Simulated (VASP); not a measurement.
Crystal: SrRe.

```xyz
2
Lattice="3.6386 0.0000 0.0000 0.0000 3.6386 0.0000 0.0000 0.0000 3.6386" Properties=species:S:1:pos:R:3 pbc="T T T"
Sr    0.0000    0.0000    0.0000
Re    1.8193    1.8193    1.8193
```

Base run:

```yaml
Program: VASP 6.6.1
Functional: PBE
Potentials_or_basis: VASP PAW PBE potentials, release 64 (Sr_sv, Re)
Cutoff: 600 eV
k_mesh: 6 × 6 × 6
Occupations: gaussian, width 0.05 eV
Spin: no spin polarisation
```

Its results: band gap on the k mesh zero (an odd number of electrons rules out a gap without spin polarisation); pressure 0.2 GPa.

**Question.** The run is repeated on the same cell with these changes: functional from PBE to r2SCAN; cutoff from 600 eV to 660 eV; k mesh from 6 × 6 × 6 to 10 × 10 × 10. What comes out?

**Answer.** Band gap on the k mesh zero (an odd number of electrons rules out a gap without spin polarisation); pressure -0.5 GPa.

Several settings changed at once.

Caveats: spin-orbit coupling is left out, which moves the levels of the heavy elements; the PAW data sets were made with another functional, which shifts forces and pressure a little (at least some runs).

Wall-clock times with 2 atoms in the input: PBE single point, 24 s; r2SCAN single point, 3.3 min. They ran on one MPI rank of Intel Xeon 8481C. Launch command: `mpirun -np 1 vasp_std > vasp.out`. The times give a sense of scale, and aren't a controlled comparison. The hosts were shared with other jobs, which can slow a run.
